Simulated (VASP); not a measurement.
# In2GeO3 (P4mm) in VASP: single point with PBE

Aim: the single point of In2GeO3 with PBE.

Program: VASP 6.6.1. These are calculated values, not measurements. Logs are shortened: lines on timing, memory, paths and dates and some standing lists are left out, and cuts for length are marked.

## Step 1: The cell of the first run

The structure is tetragonal, space group P4mm (No. 99). Conventional cell: a = 4.762 Å, b = 4.762 Å, c = 4.468 Å, α = 90.00°, β = 90.00°, γ = 90.00°. In (site symmetry 2mm) has 4 O at 2.21 to 2.41 Å within 2.9 Å. Ge (site symmetry 4mm) has 6 O at 1.91 to 2.56 Å within 2.6 Å. O (site symmetry 2mm) has 2 In at 2.21 to 2.26 Å and 2 Ge at 2.38 Å within 2.9 Å. Within 2.6 Å of O (site symmetry 4mm) lie 2 Ge at 1.91 to 2.56 Å and 4 In at 2.41 Å.

The cell was generated, and may not be a known phase.

## Step 2: Single point, PBE

Contents of INCAR:

```
SYSTEM = In2GeO3
  PREC = Accurate
  ENCUT = 600
  EDIFF = 1E-6
  ISMEAR = 0
  SIGMA = 0.15
  LREAL = .False.
  LASPH = .True.
  NELM = 120
  ALGO = Normal
  ISIF = 2
  LWAVE = .False.
  LCHARG = .False.
  GGA = PE
  NBANDS = 38
  GGA_COMPAT = .False.
```

Contents of KPOINTS:

```
regular mesh
0
Gamma
  3 3 3
  0 0 0
```

Contents of POSCAR:

```
In2GeO3
1.0
    4.7619853491      0.0000000000      0.0000000000
    0.0000000000      4.7619853491      0.0000000000
    0.0000000000      0.0000000000      4.4684160702
In Ge O
2 1 3
Direct
    0.5000000000      0.0000000000      0.7557265271
    0.0000000000      0.5000000000      0.7557265271
    0.5000000000      0.5000000000      0.2422712772
    0.5000000000      0.0000000000      0.2504457441
    0.0000000000      0.5000000000      0.2504457441
    0.5000000000      0.5000000000      0.6702602804
```

Potentials or basis: VASP PAW PBE potentials, release 64 (In_d, Ge_d, O).

The run is started by

```
$ cat potpaw_PBE.64/In_d/POTCAR potpaw_PBE.64/Ge_d/POTCAR potpaw_PBE.64/O/POTCAR > POTCAR
$ mpirun -np 1 vasp_std > vasp.out
```

OUTCAR:

```text
SYSTEM = In2GeO3
   PREC = Accurate
   ENCUT = 600
   EDIFF = 1E-6
   ISMEAR = 0
   LREAL = .False.
   LASPH = .True.
   NELM = 120
   ISIF = 2
   GGA = PE

 ion  position               nearest neighbor table
   1  0.500  0.000  0.756-   4 2.21   4 2.26   6 2.41   6 2.41   3 3.22   3 3.22   3 3.31   3 3.31
                             2 3.37   2 3.37   2 3.37   2 3.37
   2  0.000  0.500  0.756-   5 2.21   5 2.26   6 2.41   6 2.41   3 3.22   3 3.22   3 3.31   3 3.31
                             1 3.37   1 3.37   1 3.37   1 3.37
   3  0.500  0.500  0.242-   6 1.91   5 2.38   4 2.38   4 2.38   5 2.38   1 3.22   2 3.22   2 3.22
                             1 3.22   1 3.31   2 3.31   1 3.31   2 3.31
   4  0.500  0.000  0.250-   1 2.21   1 2.26   3 2.38   3 2.38
   5  0.000  0.500  0.250-   2 2.21   2 2.26   3 2.38   3 2.38
   6  0.500  0.500  0.670-   3 1.91   2 2.41   1 2.41   1 2.41   2 2.41

  LATTYP: Found a simple tetragonal cell.
 ALAT       =     4.7619853491
 C/A-ratio  =     0.9383514947

  Lattice vectors:

 A1 = (   4.7619853491,   0.0000000000,   0.0000000000)
 A2 = (   0.0000000000,   4.7619853491,   0.0000000000)
 A3 = (   0.0000000000,   0.0000000000,   4.4684160702)

Analysis of symmetry for initial positions (statically):
=====================================================================
 Subroutine PRICEL returns:
 Original cell was already a primitive cell.

 Routine SETGRP: Setting up the symmetry group for a
 simple tetragonal supercell.

 Subroutine GETGRP returns: Found  8 space group operations
 (whereof  8 operations were pure point group operations)
 out of a pool of 16 trial point group operations.

The static configuration has the point symmetry C_4v.

Analysis of symmetry for dynamics (positions and initial velocities):
=====================================================================
 Subroutine PRICEL returns:
 Original cell was already a primitive cell.

 Routine SETGRP: Setting up the symmetry group for a
 simple tetragonal supercell.

 Subroutine GETGRP returns: Found  8 space group operations
 (whereof  8 operations were pure point group operations)
 out of a pool of 16 trial point group operations.

The dynamic configuration has the point symmetry C_4v.

 Subroutine INISYM returns: Found  8 space group operations
 (whereof  8 operations are pure point group operations),
 and found     1 'primitive' translations

----------------------------------------------------------------------------------------

                                     Primitive cell

  volume of cell :     101.3281

  direct lattice vectors                    reciprocal lattice vectors
     4.761985349  0.000000000  0.000000000     0.209996446  0.000000000  0.000000000
     0.000000000  4.761985349  0.000000000     0.000000000  0.209996446  0.000000000
     0.000000000  0.000000000  4.468416070     0.000000000  0.000000000  0.223792947

  length of vectors
     4.761985349  4.761985349  4.468416070     0.209996446  0.209996446  0.223792947

  position of ions in fractional coordinates (direct lattice)
     0.500000000  0.000000000  0.755726527
     0.000000000  0.500000000  0.755726527
     0.500000000  0.500000000  0.242271277
     0.500000000  0.000000000  0.250445744
     0.000000000  0.500000000  0.250445744
     0.500000000  0.500000000  0.670260280

  ion indices of the primitive-cell ions
   primitive index   ion index
                 1           1
                 2           2
                 3           3
                 4           4
                 5           5
                 6           6

----------------------------------------------------------------------------------------

 KPOINTS: regular mesh

Automatic generation of k-mesh.
 Grid dimensions read from file:
 generate k-points for:    3    3    3

 Generating k-lattice:

  Cartesian coordinates                     Fractional coordinates (reciprocal lattice)
     0.069998815  0.000000000  0.000000000     0.333333333  0.000000000  0.000000000
     0.000000000  0.069998815  0.000000000     0.000000000  0.333333333  0.000000000
     0.000000000  0.000000000  0.074597649     0.000000000  0.000000000  0.333333333

  Length of vectors
     0.069998815  0.069998815  0.074597649

  Shift w.r.t. Gamma in fractional coordinates (k-lattice)
     0.000000000  0.000000000  0.000000000

 Subroutine IBZKPT returns following result:
 ===========================================

 Found      6 irreducible k-points:

 Following reciprocal coordinates:
            Coordinates               Weight
  0.000000  0.000000  0.000000      1.000000
  0.333333  0.000000  0.000000      4.000000
  0.333333  0.333333  0.000000      4.000000
  0.000000  0.000000  0.333333      2.000000
  0.333333  0.000000  0.333333      8.000000
  0.333333  0.333333  0.333333      8.000000
   k-points           NKPTS =      6   k-points in BZ     NKDIM =      6   number of bands    NBANDS=     38
   number of dos      NEDOS =    301   number of ions     NIONS =      6
   total plane-waves  NPLWV =  57600
   dimension x,y,z NGX =    40 NGY =   40 NGZ =   36
   dimension x,y,z NGXF=    80 NGYF=   80 NGZF=   72
   ions per type =               2   1   3
   NGX,Y,Z   is equivalent  to a cutoff of  13.96, 13.96, 13.39 a.u.
   NGXF,Y,Z  is equivalent  to a cutoff of  27.93, 27.93, 26.79 a.u.
 SYSTEM =  In2GeO3
   PREC   = accura    normal or accurate (medium, high low for compatibility)
   ISTART =      0    job   : 0-new  1-cont  2-samecut
   ICHARG =      2    charge: 1-file 2-atom 10-const
   ISPIN  =      1    spin polarized calculation?
   LNONCOLLINEAR =      F non collinear calculations
   LSORBIT =      F    spin-orbit coupling
   LASPH  =      T    aspherical Exc in radial PAW
   ENCUT  =  600.0 eV  44.10 Ry    6.64 a.u.   9.51  9.51  8.92*2*pi/ulx,y,z
   NELM   =    120;   NELMIN=  2; NELMDL= -5     # of ELM steps
   EDIFF  = 0.1E-05   stopping-criterion for ELM
   LREAL  =      F    real-space projection
   EDIFFG = 0.1E-04   stopping-criterion for IOM
   NSW    =      0    number of steps for IOM
   IBRION =     -1    ionic relax: 0-MD 1-quasi-New 2-CG
   NFREE  =      0    steps in history (QN), initial steepest desc. (CG)
   ISIF   =      2    stress and relaxation
   ISYM   =      2    0-nonsym 1-usesym 2-fastsym
   POTIM  = 0.5000    time-step for ionic-motion
   TEBEG  =    0.0;   TEEND  =   0.0 temperature during run
   PSTRESS=    0.0 pullay stress
   NELECT =      58.0000    total number of electrons
   NUPDOWN=      -1.0000    fix difference up-down
   EMIN   =  10.00;   EMAX   =-10.00  energy-range for DOS
   EFERMI =   0.00;   METHOD = LEGACY
   ISMEAR =     0;   SIGMA  =   0.15  broadening in eV -4-tet -1-fermi 0-gaus
   EFERMI_NEDOS =   21; number of points for ismear=-14 and -15
   IALGO  =     38    algorithm
   IMIX   =      4    mixing-type and parameters
     AMIX     =   0.40;   BMIX     =  1.00
     AMIX_MAG =   1.60;   BMIX_MAG =  1.00
  volume/ion in A,a.u.               =      16.89       113.97
  Fermi-wavevector in a.u.,A,eV,Ry     =   1.359276  2.568659 25.138542  1.847631
  Thomas-Fermi vector in A             =   2.486038
   LORBIT       =      0    0 simple, 1 ext, 2 COOP (PROOUT), +10 PAW based schemes
   GGA     = PE    functional components
   LHFCALC =     F    Hartree Fock is set to
   AEXX    =    0.0000 exact exchange contribution
   IVDW    =     0    specifies the selected vdW correction
   LEPSILON=     F    determine dielectric tensor
   LRPA    =     F    only Hartree local field effects (RPA)
 non-spin polarized calculation
 Gauss-broadening in eV      SIGMA  =   0.15
  energy-cutoff  :      600.00
  volume of cell :      101.33
 maximum number of plane-waves:      3414
 NGX is ok and might be reduce to    40

 number of electron      57.9999997 magnetization

 Free energy of the ion-electron system (eV)
  ---------------------------------------------------
  ext. energy  EPLUGINS =         0.00000000
  ---------------------------------------------------
  free energy    TOTEN  =       -28.29725182 eV

  energy without entropy =      -28.24590929  energy(sigma->0) =      -28.27158055

 E-fermi :   5.0220     XC(G=0): -10.1015

 val. band max:        4.9879957385   @ k =   0.3333   0.0000   0.3333
 cond. band min:       5.0231500095   @ k =   0.0000   0.0000   0.0000
 fundamental gap:      0.0351542711
 Fermi energy:         5.0220288734

 k-point     1 :       0.0000    0.0000    0.0000
  band No.  band energies     occupation
      1     -19.2604      2.00000
      2     -19.1857      2.00000
      3     -19.1679      2.00000
      4     -19.1505      2.00000
      5     -19.1505      2.00000
      6     -14.4906      2.00000
[... 30 lines left out ...]
     37      13.0729      0.00000
     38      13.4008      0.00000

 k-point     2 :       0.3333    0.0000    0.0000
  band No.  band energies     occupation
      1     -19.2587      2.00000
      2     -19.1807      2.00000
      3     -19.1681      2.00000
      4     -19.1505      2.00000
      5     -19.1504      2.00000
      6     -14.3780      2.00000
[... 30 lines left out ...]
     37      12.8953      0.00000
     38      12.8968      0.00000

 k-point     3 :       0.3333    0.3333    0.0000
  band No.  band energies     occupation
      1     -19.2570      2.00000
      2     -19.1757      2.00000
      3     -19.1683      2.00000
      4     -19.1505      2.00000
      5     -19.1505      2.00000
      6     -14.2624      2.00000
[... 30 lines left out ...]
     37      12.5687      0.00000
     38      13.0857      0.00000

 k-point     4 :       0.0000    0.0000    0.3333
  band No.  band energies     occupation
      1     -19.2359      2.00000
      2     -19.1851      2.00000
      3     -19.1678      2.00000
      4     -19.1512      2.00000
      5     -19.1512      2.00000
      6     -14.4532      2.00000
[... 30 lines left out ...]
     37      13.3824      0.00000
     38      13.7578      0.00000

 k-point     5 :       0.3333    0.0000    0.3333
  band No.  band energies     occupation
      1     -19.2346      2.00000
      2     -19.1803      2.00000
      3     -19.1681      2.00000
      4     -19.1516      2.00000
      5     -19.1512      2.00000
      6     -14.3570      2.00000
[... 30 lines left out ...]
     37      12.2628      0.00000
     38      12.9122      0.00000

 k-point     6 :       0.3333    0.3333    0.3333
  band No.  band energies     occupation
      1     -19.2331      2.00000
      2     -19.1757      2.00000
      3     -19.1683      2.00000
      4     -19.1516      2.00000
      5     -19.1516      2.00000
      6     -14.2581      2.00000
[... 30 lines left out ...]
     37      12.5129      0.00000
     38      13.6562      0.00000

------------------------ aborting loop because EDIFF is reached ----------------------------------------

  FORCE on cell =-STRESS in cart. coord.  units (eV):
  Direction    XX          YY          ZZ          XY          YZ          ZX
  --------------------------------------------------------------------------------------
  -------------------------------------------------------------------------------------
  Total       -0.1744680     -0.1744680      0.2867964      0.0000000      0.0000000      0.0000000
  in kB       -2.7586511     -2.7586511      4.5347633      0.0000000      0.0000000      0.0000000
  external PRESSURE =      -0.3275129 kB  Pullay stress =       0.0000000 kB

 VOLUME and BASIS-vectors are now :
 -----------------------------------------------------------------------------
  energy-cutoff  :      600.00
  volume of cell :      101.33
      direct lattice vectors                 reciprocal lattice vectors
     4.761985349  0.000000000  0.000000000     0.209996446  0.000000000  0.000000000
     0.000000000  4.761985349  0.000000000     0.000000000  0.209996446  0.000000000
     0.000000000  0.000000000  4.468416070     0.000000000  0.000000000  0.223792947

 POSITION                                       TOTAL-FORCE (eV/Angst)
 -----------------------------------------------------------------------------------
      2.38099      0.00000      3.37690         0.000000      0.000000     -0.025415
      0.00000      2.38099      3.37690         0.000000      0.000000     -0.025415
      2.38099      2.38099      1.08257        -0.000000     -0.000000     -0.006194
      2.38099      0.00000      1.11910         0.000000      0.000000      0.015513
      0.00000      2.38099      1.11910         0.000000      0.000000      0.015513
      2.38099      2.38099      2.99500         0.000000      0.000000      0.025996
 -----------------------------------------------------------------------------------
    total drift:                               -0.000000      0.000000     -0.000065

  FREE ENERGIE OF THE ION-ELECTRON SYSTEM (eV)
  ---------------------------------------------------
  free  energy   TOTEN  =       -28.2972518174 eV

  energy  without entropy=      -28.2459092911  energy(sigma->0) =      -28.27158055
```

Wall time 38 s (1 thread of Intel Xeon 8481C, shared host); peak memory 0.24 GiB.

What came out:

- Free energy: -28.2973 eV
- Pressure: 0.0 GPa
- Largest force: 0.026 eV/Å
- Band gap on the k mesh: zero (bands 29 and 30 overlap by 0.14 eV)

Forces in eV/Å, atoms in the order of the input:
```
In   0.000  0.000 -0.025
In   0.000  0.000 -0.025
Ge   0.000  0.000 -0.006
O    0.000  0.000  0.016
O    0.000  0.000  0.016
O    0.000  0.000  0.026
```

Stress tensor (GPa, compression positive):
```
-0.28  0.00  0.00
 0.00 -0.28  0.00
 0.00  0.00  0.45
```

Levels at points of the mesh, in eV from the Fermi level:
| k point | band 26 | band 27 | band 28 | band 29 | band 30 | band 31 | band 32 | band 33 |
| --- | --- | --- | --- | --- | --- | --- | --- | --- |
| (0.00, 0.00, 0.00) | -3.27 | -2.72 | -1.94 | -1.94 | 0.00 | 3.53 | 3.53 | 6.24 |

Caveat: the k points lie up to 0.47 Å⁻¹ apart; spin-orbit coupling is left out, which moves the levels of the heavy elements.

The gap in the log of VASP goes by the Fermi energy; the results here count the filled bands.